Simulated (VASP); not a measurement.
# TiN (Fm-3m) in VASP: relaxation of cell and atoms with PBE

Aim: the relaxation of cell and atoms of TiN with PBE.

All numbers are computed with VASP 6.6.1; they aren't measurements. Logs are shortened: lines on timing, memory, paths and dates and some standing lists are left out, and cuts for length are marked.

## Step 1: The cell of the first run

It takes space group Fm-3m (No. 225, cubic). The conventional cell has a = 4.272 Å, b = 4.272 Å, c = 4.272 Å, α = 90.00°, β = 90.00°, γ = 90.00°. Within 2.8 Å of Ti (site symmetry m-3m) lie 6 N at 2.14 Å. Within 2.8 Å of N (site symmetry m-3m) lie 6 Ti at 2.14 Å.

## Step 2: Relaxation of cell and atoms, PBE

The input, INCAR:

```
PREC = Accurate
ENCUT = 600
EDIFF = 1E-7
ISMEAR = 0
SIGMA = 0.1
LREAL = False
LASPH = True
NELM = 120
ALGO = Normal
ISIF = 3
LWAVE = False
LCHARG = False
GGA = PE
IBRION = 2
NSW = 100
EDIFFG = -0.005
GGA_COMPAT = False
NELMIN = 4
```

The input, KPOINTS:

```
regular mesh
0
Gamma
  16 16 16
```

The input, POSCAR:

```
TiN
1.0
    0.0000000000      2.1358087138      2.1358087138
    2.1358087138      0.0000000000      2.1358087138
    2.1358087138      2.1358087138      0.0000000000
Ti N
1 1
Direct
    0.0000000000      0.0000000000      0.0000000000
    0.5000000000      0.5000000000      0.5000000000
```

Potentials or basis: VASP PAW PBE potentials, release 64 (Ti_sv, N).

Command:

```console
> cat potpaw_PBE.64/Ti_sv/POTCAR potpaw_PBE.64/N/POTCAR > POTCAR
> mpirun -np 1 vasp_std > vasp.out
```

OUTCAR:

```text
PREC = Accurate
   ENCUT = 600
   EDIFF = 1E-7
   ISMEAR = 0
   LREAL = False
   LASPH = True
   NELM = 120
   ISIF = 3
   GGA = PE
   IBRION = 2
   NSW = 100
   EDIFFG = -0.005
   NELMIN = 4

 ion  position               nearest neighbor table
   1  0.000  0.000  0.000-   2 2.14   2 2.14   2 2.14   2 2.14   2 2.14   2 2.14
   2  0.500  0.500  0.500-   1 2.14   1 2.14   1 2.14   1 2.14   1 2.14   1 2.14

  LATTYP: Found a face centered cubic cell.
 ALAT       =     4.2716174276

  Lattice vectors:

 A1 = (   0.0000000000,   2.1358087138,   2.1358087138)
 A2 = (   2.1358087138,   0.0000000000,   2.1358087138)
 A3 = (   2.1358087138,   2.1358087138,   0.0000000000)

Analysis of symmetry for initial positions (statically):
=====================================================================
 Subroutine PRICEL returns:
 Original cell was already a primitive cell.

 Routine SETGRP: Setting up the symmetry group for a
 face centered cubic supercell.

 Subroutine GETGRP returns: Found 48 space group operations
 (whereof 48 operations were pure point group operations)
 out of a pool of 48 trial point group operations.

The static configuration has the point symmetry O_h .

Analysis of symmetry for dynamics (positions and initial velocities):
=====================================================================
 Subroutine PRICEL returns:
 Original cell was already a primitive cell.

 Routine SETGRP: Setting up the symmetry group for a
 face centered cubic supercell.

 Subroutine GETGRP returns: Found 48 space group operations
 (whereof 48 operations were pure point group operations)
 out of a pool of 48 trial point group operations.

The dynamic configuration has the point symmetry O_h .

 Subroutine INISYM returns: Found 48 space group operations
 (whereof 48 operations are pure point group operations),
 and found     1 'primitive' translations

----------------------------------------------------------------------------------------

                                     Primitive cell

  volume of cell :      19.4857

  direct lattice vectors                    reciprocal lattice vectors
     0.000000000  2.135808714  2.135808714    -0.234103362  0.234103362  0.234103362
     2.135808714  0.000000000  2.135808714     0.234103362 -0.234103362  0.234103362
     2.135808714  2.135808714  0.000000000     0.234103362  0.234103362 -0.234103362

  length of vectors
     3.020489650  3.020489650  3.020489650     0.405478917  0.405478917  0.405478917

  position of ions in fractional coordinates (direct lattice)
     0.000000000  0.000000000  0.000000000
     0.500000000  0.500000000  0.500000000

  ion indices of the primitive-cell ions
   primitive index   ion index
                 1           1
                 2           2

----------------------------------------------------------------------------------------

 KPOINTS: regular mesh

Automatic generation of k-mesh.
 Grid dimensions read from file:
 generate k-points for:   16   16   16

 Generating k-lattice:

  Cartesian coordinates                     Fractional coordinates (reciprocal lattice)
    -0.014631460  0.014631460  0.014631460     0.062500000  0.000000000  0.000000000
     0.014631460 -0.014631460  0.014631460     0.000000000  0.062500000  0.000000000
     0.014631460  0.014631460 -0.014631460     0.000000000  0.000000000  0.062500000

  Length of vectors
     0.025342432  0.025342432  0.025342432

  Shift w.r.t. Gamma in fractional coordinates (k-lattice)
     0.000000000  0.000000000  0.000000000

 Subroutine IBZKPT returns following result:
 ===========================================

 Found    145 irreducible k-points:

 Following reciprocal coordinates:
            Coordinates               Weight
  0.000000  0.000000  0.000000      1.000000
  0.062500  0.000000  0.000000      8.000000
  0.125000  0.000000  0.000000      8.000000
  0.187500  0.000000  0.000000      8.000000
  0.250000  0.000000  0.000000      8.000000
  0.312500  0.000000  0.000000      8.000000
[... 16 lines left out ...]
 -0.125000  0.062500  0.000000     24.000000
 -0.062500  0.062500  0.000000     12.000000
 [... further k-points ...]
   k-points           NKPTS =    145   k-points in BZ     NKDIM =    145   number of bands    NBANDS=     12
   number of dos      NEDOS =    301   number of ions     NIONS =      2
   total plane-waves  NPLWV =  13824
   dimension x,y,z NGX =    24 NGY =   24 NGZ =   24
   dimension x,y,z NGXF=    48 NGYF=   48 NGZF=   48
   ions per type =               1   1
   NGX,Y,Z   is equivalent  to a cutoff of  13.21, 13.21, 13.21 a.u.
   NGXF,Y,Z  is equivalent  to a cutoff of  26.42, 26.42, 26.42 a.u.
 SYSTEM =  unknown system
   PREC   = accura    normal or accurate (medium, high low for compatibility)
   ISTART =      0    job   : 0-new  1-cont  2-samecut
   ICHARG =      2    charge: 1-file 2-atom 10-const
   ISPIN  =      1    spin polarized calculation?
   LNONCOLLINEAR =      F non collinear calculations
   LSORBIT =      F    spin-orbit coupling
   LASPH  =      T    aspherical Exc in radial PAW
   ENCUT  =  600.0 eV  44.10 Ry    6.64 a.u.   6.03  6.03  6.03*2*pi/ulx,y,z
   NELM   =    120;   NELMIN=  4; NELMDL= -5     # of ELM steps
   EDIFF  = 0.1E-06   stopping-criterion for ELM
   LREAL  =      F    real-space projection
   EDIFFG = -.5E-02   stopping-criterion for IOM
   NSW    =    100    number of steps for IOM
   IBRION =      2    ionic relax: 0-MD 1-quasi-New 2-CG
   NFREE  =      1    steps in history (QN), initial steepest desc. (CG)
   ISIF   =      3    stress and relaxation
   ISYM   =      2    0-nonsym 1-usesym 2-fastsym
   POTIM  = 0.5000    time-step for ionic-motion
   TEBEG  =    0.0;   TEEND  =   0.0 temperature during run
   PSTRESS=    0.0 pullay stress
   NELECT =      17.0000    total number of electrons
   NUPDOWN=      -1.0000    fix difference up-down
   EMIN   =  10.00;   EMAX   =-10.00  energy-range for DOS
   EFERMI =   0.00;   METHOD = LEGACY
   ISMEAR =     0;   SIGMA  =   0.10  broadening in eV -4-tet -1-fermi 0-gaus
   EFERMI_NEDOS =   21; number of points for ismear=-14 and -15
   IALGO  =     38    algorithm
   IMIX   =      4    mixing-type and parameters
     AMIX     =   0.40;   BMIX     =  1.00
     AMIX_MAG =   1.60;   BMIX_MAG =  1.00
  volume/ion in A,a.u.               =       9.74        65.75
  Fermi-wavevector in a.u.,A,eV,Ry     =   1.564295  2.956090 33.293732  2.447020
  Thomas-Fermi vector in A             =   2.666940
   LORBIT       =      0    0 simple, 1 ext, 2 COOP (PROOUT), +10 PAW based schemes
   GGA     = PE    functional components
   LHFCALC =     F    Hartree Fock is set to
   AEXX    =    0.0000 exact exchange contribution
   IVDW    =     0    specifies the selected vdW correction
   LEPSILON=     F    determine dielectric tensor
   LRPA    =     F    only Hartree local field effects (RPA)
 conjugate gradient relaxation of ions
 non-spin polarized calculation
 Gauss-broadening in eV      SIGMA  =   0.10
  energy-cutoff  :      600.00
  volume of cell :       19.49
 maximum number of plane-waves:       666
   NGX = 13   NGY = 13   NGZ = 13

--------------------------------------- Ionic step        1  -------------------------------------------

 number of electron      17.0000003 magnetization

 Free energy of the ion-electron system (eV)
  ---------------------------------------------------
  ext. energy  EPLUGINS =         0.00000000
  ---------------------------------------------------
  free energy    TOTEN  =       -19.63693244 eV

  energy without entropy =      -19.63173624  energy(sigma->0) =      -19.63433434

------------------------ aborting loop because EDIFF is reached ----------------------------------------

  FORCE on cell =-STRESS in cart. coord.  units (eV):
  Direction    XX          YY          ZZ          XY          YZ          ZX
  --------------------------------------------------------------------------------------
  -------------------------------------------------------------------------------------
  Total       -0.5256006     -0.5256006     -0.5256006      0.0000000     -0.0000000      0.0000000
  in kB      -43.2164756    -43.2164756    -43.2164756      0.0000000     -0.0000000      0.0000000
  external PRESSURE =     -43.2164756 kB  Pullay stress =       0.0000000 kB
[... 57 lines left out ...]
  energy  without entropy=      -19.6279988544  energy(sigma->0) =      -19.63053312

--------------------------------------- Ionic step        3  -------------------------------------------

 number of electron      17.0000002 magnetization

 Free energy of the ion-electron system (eV)
  ---------------------------------------------------
  ext. energy  EPLUGINS =         0.00000000
  ---------------------------------------------------
  free energy    TOTEN  =       -19.64122624 eV

  energy without entropy =      -19.63608660  energy(sigma->0) =      -19.63865642

 E-fermi :  11.3885     XC(G=0): -12.9935

 val. band max:       11.3637451710   @ k =  -0.3750   0.4375   0.1875
 cond. band min:      11.3925399663   @ k =   0.4375   0.1875   0.0625
 fundamental gap:      0.0287947953
 Fermi energy:        11.3885148238

 k-point     1 :       0.0000    0.0000    0.0000
  band No.  band energies     occupation
      1     -46.4951      2.00000
      2     -22.4786      2.00000
      3     -22.4786      2.00000
      4     -22.4786      2.00000
      5      -5.6887      2.00000
      6       9.3462      2.00000
      7       9.3462      2.00000
      8       9.3462      2.00000
      9      10.7727      2.00000
     10      10.7727      2.00000
     11      10.7727      2.00000
     12      11.9554      0.00000
[... 331 lines left out ...]
 k-point    24 :      -0.0625    0.0625    0.0000
  band No.  band energies     occupation
      1     -46.4857      2.00000
      2     -22.5388      2.00000
      3     -22.4941      2.00000
      4     -22.4796      2.00000
      5      -5.4910      2.00000
      6       8.2808      2.00000
      7       8.5107      2.00000
      8       8.8220      2.00000
      9      10.8886      2.00000
     10      11.1733      1.99766
     11      11.2843      1.85964
     12      12.3867      0.00000

 [... further k-points ...]

------------------------ aborting loop because EDIFF is reached ----------------------------------------

  FORCE on cell =-STRESS in cart. coord.  units (eV):
  Direction    XX          YY          ZZ          XY          YZ          ZX
  --------------------------------------------------------------------------------------
  -------------------------------------------------------------------------------------
  Total        0.0023148      0.0023148      0.0023148     -0.0000000     -0.0000000      0.0000000
  in kB        0.1934510      0.1934510      0.1934510     -0.0000000     -0.0000000      0.0000000
  external PRESSURE =       0.1934510 kB  Pullay stress =       0.0000000 kB
[... 17 lines left out ...]
  FREE ENERGIE OF THE ION-ELECTRON SYSTEM (eV)
  ---------------------------------------------------
  free  energy   TOTEN  =       -19.6412262425 eV

  energy  without entropy=      -19.6360866003  energy(sigma->0) =      -19.63865642

 reached required accuracy - stopping structural energy minimisation
```

Wall time 2.8 min (1 thread of Intel Xeon 8481C, shared host); peak memory 0.18 GiB.

Results:

```yaml
Free_energy: -19.6412 eV
Relaxed_volume: 9.59 Å³/atom
Relaxed_cell: a = 3.004 Å, b = 3.004 Å, c = 3.004 Å, α = 60.00°, β = 60.00°, γ = 60.00°
Space_group_after_relaxing_to_0.1_Å: Fm-3m (No. 225)
Energy_gained_by_relaxing: 2.1 meV/atom
Ionic_steps: 3
Pressure_after_relaxing: 0.0 GPa
Band_gap_on_the_k_mesh: zero (an odd number of electrons rules out a gap without spin polarisation)
```

Step by step:
| step | energy change (eV) | largest force (eV/Å) | pressure (GPa) | volume (Å³) |
| --- | --- | --- | --- | --- |
| 1 | 0.0000 | 0.0000 | -4.32 | 19.49 |
| 2 | 0.0039 | 0.0000 | 6.49 | 18.75 |
| 3 | -0.0043 | 0.0000 | 0.02 | 19.17 |

Final structure:
```yaml
crystal:
  lattice:
    - [0.00000, 2.12426, 2.12426]
    - [2.12426, 0.00000, 2.12426]
    - [2.12426, 2.12426, 0.00000]
  atoms:
    - { symbol: Ti, position: [0.00000, 0.00000, 0.00000] }
    - { symbol: N, position: [0.50000, 0.50000, 0.50000] }
```

Caveat: an odd number of electrons without spin polarisation forces a metal; a magnetic or distorted state may lie lower.

The gap in the log of VASP goes by the Fermi energy; the results here count the filled bands.